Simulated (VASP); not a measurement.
A run of VASP 6.6.1 is set up as follows.

The input INCAR:

```
PREC = Accurate ; ENCUT = 520
EDIFF = 1E-6 ; ISMEAR = -1
SIGMA = 0.05 ; LREAL = False
LASPH = True ; NELM = 150
ALGO = Normal ; ISIF = 2
LWAVE = False ; LCHARG = False
ISPIN = 2 ; MAGMOM = 1.5 1
LORBIT = 11 ; LMAXMIX = 4
GGA = PS ; NBANDS = 24
```

Contents of KPOINTS:

```
regular mesh
0
Gamma
  15 15 15
```

Contents of POSCAR:

```
NiRh
1.0
    1.3964697415      0.8062521812      4.3693400555
   -1.3964697415      0.8062521812      4.3693400555
    0.0000000000     -1.6125043624      4.3693400555
Ni Rh
1 1
Direct
    0.0000000000      0.0000000000      0.0000000000
    0.5000000000      0.5000000000      0.5000000000
```

Potentials or basis: VASP PAW PBE potentials, release 64 (Ni, Rh_pv).

Run with:

```sh
$ cat potpaw_PBE.64/Ni/POTCAR potpaw_PBE.64/Rh_pv/POTCAR > POTCAR
$ mpirun -np 1 vasp_std > vasp.out
```

**Question.** What does it give for the site moments?

**Answer.** Ni +0.91; Rh +0.68 μB.

**Question.** Estimate the pressure.

**Answer.** -28.6 GPa.

**Question.** Predict the net moment.

**Answer.** 1.56 μB per cell.

Stress tensor (GPa, compression positive):
```
-29.93   0.00   0.00
  0.00 -29.93   0.00
  0.00   0.00 -25.92
```

Caveat: the cell stands under tension; the PAW data sets were made with another functional, which shifts forces and pressure a little.

Timing: the PBEsol single point behind this (2 atoms in its input) took 24 min of wall time on one MPI rank of Intel Xeon 8481C. The host was shared, so the time is rough.
